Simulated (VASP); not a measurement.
# Al in VASP: single point with LDA

Aim: the single point of Al with LDA.

Program: VASP 6.6.1. These are calculated values, not measurements. Logs are shortened: lines on timing, memory, paths and dates and some standing lists are left out, and cuts for length are marked.

## (1) The cell of the first run

The cell holds a slab with vacuum, 4 atoms: a = 2.883 Å, b = 2.883 Å, c = 29.127 Å, α = 90.00°, β = 90.00°, γ = 120.00°.

## (2) Single point, LDA

Input file INCAR:

```
PREC = Accurate ; ENCUT = 400
EDIFF = 1E-6 ; ISMEAR = 1
SIGMA = 0.1 ; LREAL = False
LASPH = True ; NELM = 120
ALGO = Normal ; ISIF = 2
LWAVE = False ; LCHARG = False
LDIPOL = True ; IDIPOL = 3
DIPOL = 0.5 0.5 0.663 ; GGA = CA
NBANDS = 14 ; GGA_COMPAT = False
NELMDL = -8
```

Input file KPOINTS:

```
Automatic mesh
0
Gamma
  15 15 1
```

Input file POSCAR:

```
Al
1.0
    1.4415314357      2.4968056874      0.0000000000
   -2.8830628714      0.0000000000      0.0000000000
    0.0000000000      0.0000000000     29.1265616248
Al
4
Direct
    0.6666666667      0.3333333333      0.5467668965
    0.3333333333      0.6666666667      0.6237831209
    0.0000000000      1.0000000000      0.7022928847
    0.6666666667      0.3333333333      0.7805694552
```

Potentials or basis: VASP PAW LDA potentials, release 64 (Al).

Command:

```bash
$ cat potpaw_LDA.64/Al/POTCAR > POTCAR
$ mpirun -np 1 vasp_std > vasp.out
```

OUTCAR:

```text
PREC = Accurate
   ENCUT = 400
   EDIFF = 1E-6
   ISMEAR = 1
   LREAL = False
   LASPH = True
   NELM = 120
   ISIF = 2
   GGA = CA
   NELMDL = -8

 ion  position               nearest neighbor table
   1  0.667  0.333  0.547-   2 2.79   2 2.79   2 2.79
   2  0.333  0.667  0.624-   1 2.79   1 2.79   1 2.79   3 2.83   3 2.83   3 2.83
   3  0.000  0.000  0.702-   4 2.82   4 2.82   4 2.82   2 2.83   2 2.83   2 2.83
   4  0.667  0.333  0.781-   3 2.82   3 2.82   3 2.82

  LATTYP: Found a hexagonal cell.
 ALAT       =     2.8830628715
 C/A-ratio  =    10.1026453197

  Lattice vectors:

 A1 = (   1.4415314357,   2.4968056874,   0.0000000000)
 A2 = (  -2.8830628714,   0.0000000000,   0.0000000000)
 A3 = (   0.0000000000,   0.0000000000,  29.1265616248)

Analysis of symmetry for initial positions (statically):
=====================================================================
 Subroutine PRICEL returns:
 Original cell was already a primitive cell.

 Routine SETGRP: Setting up the symmetry group for a
 hexagonal supercell.

 Subroutine GETGRP returns: Found  6 space group operations
 (whereof  6 operations were pure point group operations)
 out of a pool of 24 trial point group operations.

The static configuration has the point symmetry C_3v.

Analysis of symmetry for dynamics (positions and initial velocities):
=====================================================================
 Subroutine PRICEL returns:
 Original cell was already a primitive cell.

 Routine SETGRP: Setting up the symmetry group for a
 hexagonal supercell.

 Subroutine GETGRP returns: Found  6 space group operations
 (whereof  6 operations were pure point group operations)
 out of a pool of 24 trial point group operations.

The dynamic configuration has the point symmetry C_3v.

 Subroutine INISYM returns: Found  6 space group operations
 (whereof  6 operations are pure point group operations),
 and found     1 'primitive' translations

----------------------------------------------------------------------------------------

                                     Primitive cell

  volume of cell :     209.6660

  direct lattice vectors                    reciprocal lattice vectors
     1.441531436  2.496805687  0.000000000     0.000000000  0.400511744  0.000000000
    -2.883062871  0.000000000  0.000000000    -0.346853345  0.200255872  0.000000000
     0.000000000  0.000000000 29.126561625     0.000000000  0.000000000  0.034332923

  length of vectors
     2.883062871  2.883062871 29.126561625     0.400511744  0.400511744  0.034332923

  position of ions in fractional coordinates (direct lattice)
     0.666666667  0.333333333  0.546766897
     0.333333333  0.666666667  0.623783121
     0.000000000  0.000000000  0.702292885
     0.666666667  0.333333333  0.780569455

[... 104 lines left out ...]
   LHFCALC =     F    Hartree Fock is set to
   AEXX    =    0.0000 exact exchange contribution
   IVDW    =     0    specifies the selected vdW correction
   LEPSILON=     F    determine dielectric tensor
   LRPA    =     F    only Hartree local field effects (RPA)
 non-spin polarized calculation
 Methfessel and Paxton  Order N= 1 SIGMA  =   0.10
  energy-cutoff  :      400.00
  volume of cell :      209.67
 maximum number of plane-waves:      3863
 NGX is ok and might be reduce to    20

 dipolmoment           0.000000      0.000000      0.000040 electrons x Angstroem

 number of electron      12.0000000 magnetization

 dipolmoment           0.000000      0.000000     -0.000591 electrons x Angstroem

 Free energy of the ion-electron system (eV)
  ---------------------------------------------------
  ext. energy  EPLUGINS =         0.00000000
  ---------------------------------------------------
  free energy    TOTEN  =       -15.80755073 eV

  energy without entropy =      -15.80435040  energy(sigma->0) =      -15.80648395

 E-fermi :  -0.3515     XC(G=0):  -3.9223

 val. band max:       -0.3627436877   @ k =   0.3333   0.2000   0.0000
 cond. band min:      -0.3245536447   @ k =   0.2667   0.2000   0.0000
 fundamental gap:      0.0381900430
 Fermi energy:        -0.3514561923

 k-point     1 :       0.0000    0.0000    0.0000
  band No.  band energies     occupation
      1     -11.1563      2.00000
      2     -10.0869      2.00000
      3      -8.3184      2.00000
      4      -5.9861      2.00000
      5      -3.5536      2.00000
      6      -0.5794      2.00587
      7       1.9479      0.00000
      8       3.3423      0.00000
      9       3.7570      0.00000
     10       4.3837      0.00000
     11       4.4496      0.00000
     12       5.7936      0.00000
     13       5.8363      0.00000
     14       7.6959      0.00000
[... 377 lines left out ...]
      1      -4.7181      2.00000
      2      -4.6704      2.00000
      3      -3.7042      2.00000
      4      -3.6799      2.00000
      5      -2.1978      2.00000
      6      -1.6339      2.00000
      7      -0.3832      1.50796
      8       0.0498     -0.00000
      9       0.7158     -0.00000
     10       1.1488     -0.00000
     11       2.4231      0.00000
     12       2.7147      0.00000
     13       2.9269      0.00000
     14       4.7489      0.00000

 [... further k-points ...]

------------------------ aborting loop because EDIFF is reached ----------------------------------------

 vacuum level on the upper side and lower side of the slab       (xc-potential included)        -0.133        -0.115

  FORCE on cell =-STRESS in cart. coord.  units (eV):
  Direction    XX          YY          ZZ          XY          YZ          ZX
  --------------------------------------------------------------------------------------
  -------------------------------------------------------------------------------------
  Total       -2.3981692     -2.3981692     -0.3625625      0.0000000      0.0000000      0.0000000
  in kB      -18.3257741    -18.3257741     -2.7705462      0.0000000      0.0000000      0.0000000
  external PRESSURE =     -13.1406981 kB  Pullay stress =       0.0000000 kB

 VOLUME and BASIS-vectors are now :
 -----------------------------------------------------------------------------
  energy-cutoff  :      400.00
  volume of cell :      209.67
      direct lattice vectors                 reciprocal lattice vectors
     1.441531436  2.496805687  0.000000000     0.000000000  0.400511744  0.000000000
    -2.883062871  0.000000000  0.000000000    -0.346853345  0.200255872  0.000000000
     0.000000000  0.000000000 29.126561625     0.000000000  0.000000000  0.034332923

 POSITION                                       TOTAL-FORCE (eV/Angst)
 -----------------------------------------------------------------------------------
      0.00000      1.66454     15.92544         0.000000      0.000000     -0.064563
     -1.44153      0.83227     18.16866         0.000000      0.000000      0.237287
      0.00000      0.00000     20.45538        -0.000000     -0.000000     -0.125704
      0.00000      1.66454     22.73530         0.000000      0.000000     -0.047020
 -----------------------------------------------------------------------------------
    total drift:                                0.000000      0.000000      0.000015

  FREE ENERGIE OF THE ION-ELECTRON SYSTEM (eV)
  ---------------------------------------------------
  free  energy   TOTEN  =       -15.8075507291 eV

  energy  without entropy=      -15.8043503967  energy(sigma->0) =      -15.80648395

 vacuum level on the upper side and lower side of the slab         3.655         3.670
```

OSZICAR:

```text
N       E                     dE             d eps       ncg     rms          rms(c)
DAV:   1     0.256055916160E+02    0.25606E+02   -0.32626E+03   756   0.477E+02
DAV:   2    -0.149930504309E+02   -0.40599E+02   -0.38018E+02  1070   0.937E+01
DAV:   3    -0.164570220635E+02   -0.14640E+01   -0.14415E+01  1000   0.176E+01
[... 19 lines left out ...]
DAV:  23    -0.158075061626E+02   -0.27422E-04   -0.99736E-07   846   0.377E-03    0.555E-03
DAV:  24    -0.158075348734E+02   -0.28711E-04   -0.16013E-06   776   0.290E-03    0.450E-03
DAV:  25    -0.158075425903E+02   -0.77169E-05   -0.25680E-07   776   0.134E-03    0.458E-04
DAV:  26    -0.158075501381E+02   -0.75478E-05   -0.50473E-07   700   0.127E-03    0.152E-03
DAV:  27    -0.158075507291E+02   -0.59095E-06   -0.11786E-08   686   0.334E-04
   1 F= -.15807551E+02 E0= -.15806484E+02  d E =-.320033E-02
```

Wall time 97 s (1 thread of Intel Xeon (Emerald Rapids), shared host); peak memory 0.22 GiB.

Results:

| Property | Result |
| --- | --- |
| Free energy | -15.8076 eV |
| Largest force | 0.237 eV/Å |
| Band gap on the k mesh | zero (bands 6 and 7 overlap by 1.93 eV) |

Forces in eV/Å, atoms in the order of the input:
```
Al   0.000  0.000 -0.065
Al   0.000  0.000  0.237
Al   0.000  0.000 -0.126
Al   0.000  0.000 -0.047
```

The gap in the log of VASP goes by the Fermi energy; the results here count the filled bands.